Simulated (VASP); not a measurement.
HfC (WC type), 2 atoms in the cell. The structure is hexagonal, space group P-6m2 (No. 187). Conventional cell: a = 2.788 Å, b = 2.788 Å, c = 2.512 Å, α = 90.00°, β = 90.00°, γ = 120.00°. Within 2.8 Å of Hf (site symmetry -6m2) lie 6 C at 2.04 Å and 8 Hf at 2.51 to 2.79 Å. Within 2.8 Å of C (site symmetry -6m2) lie 6 Hf at 2.04 Å and 8 C at 2.51 to 2.79 Å. 

```yaml
Program: VASP 6.6.1
Task: relaxation of shape and atoms at fixed volume
Functional: PBE
Potentials_or_basis: VASP PAW PBE potentials, release 64 (Hf_pv, C)
Cutoff: 600 eV
k_mesh: 14 × 14 × 13
Occupations: fermi-dirac, width 0.08 eV
Spin: no spin polarisation
Dipole_correction: no
Further_INCAR_settings: ALGO = Normal; EDIFF = 1e-06; IBRION = 2; EDIFFG = -0.005; NSW = 50; ISIF = 4
```

Potentials or basis: VASP PAW PBE potentials, release 64 (Hf_pv, C).

The run is started by

```console
$ cat potpaw_PBE.64/Hf_pv/POTCAR potpaw_PBE.64/C/POTCAR > POTCAR
$ mpirun -np 1 vasp_std > vasp.out
```

Hardware: 1 thread of Intel(R) Xeon(R) Platinum 8488C (Sapphire Rapids) (shared host).

Q: Estimate the wall time of this run.

A: Wall time 97 s on 1 thread of Intel(R) Xeon(R) Platinum 8488C (Sapphire Rapids), with other jobs on the host, peak memory 0.18 GiB. Counts: scf iterations 64, k points 168, ion steps 18.
